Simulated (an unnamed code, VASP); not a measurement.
# Sr: VASP beside the unnamed code

```
CELL_PARAMETERS angstrom
4.19577 0.00000 0.00000
-2.09788 3.63364 0.00000
0.00000 0.00000 13.56979
ATOMIC_POSITIONS crystal
Sr 0.00000 0.00000 0.00000
Sr 0.33333 0.66667 0.25000
Sr 0.00000 0.00000 0.50000
Sr 0.66667 0.33333 0.75000
```

Alike in both runs: task relaxation of cell and atoms; functional PBEsol; k mesh 12 × 12 × 4; occupations gaussian, width 0.1 eV; no spin polarisation.

|  | VASP | unnamed code |
| --- | --- | --- |
| version | VASP 6.6.1 | unnamed code |
| potentials or method | VASP PAW PBE potentials, release 64 (Sr_sv) | scalar-relativistic, plane waves, PAW |
| plane-wave cutoff (eV) | 600 | 420 |
| valence electrons in the cell | 40 | 40 |

VASP gave:

```
gap on the k mesh at the Fermi level, each at its own relaxed structure (eV)  : none
relaxed volume (Å³/atom)                                                      : 52.24
relaxed length of the cell vector where the two differ most in proportion (Å) : 4.194
```

Question: What did the unnamed code give for the same quantities?

Answer: gap on the k mesh at the Fermi level, each at its own relaxed structure (eV): none; relaxed volume (Å³/atom): 52.12; relaxed length of the cell vector where the two differ most in proportion (Å): 4.190.

VASP's potentials were made for PBE, not for PBEsol. A gap of «none» marks a metal or a gap that the smearing closes.

How long it took:

- unnamed code: 127 s of wall time on 1 thread of an Intel Xeon at 2.5 GHz (Skylake/Cascade Lake), started by `dft run input.yaml --threads 1 --pin off --max-ram 2560MiB --backend cpu --events-out ev --progress --plain --runs-dir out`.

Each time is that of a single run on a host shared with other jobs, which can slow it. The unnamed code's time covers its whole relaxation, of 4 steps. The unnamed code was a development build.
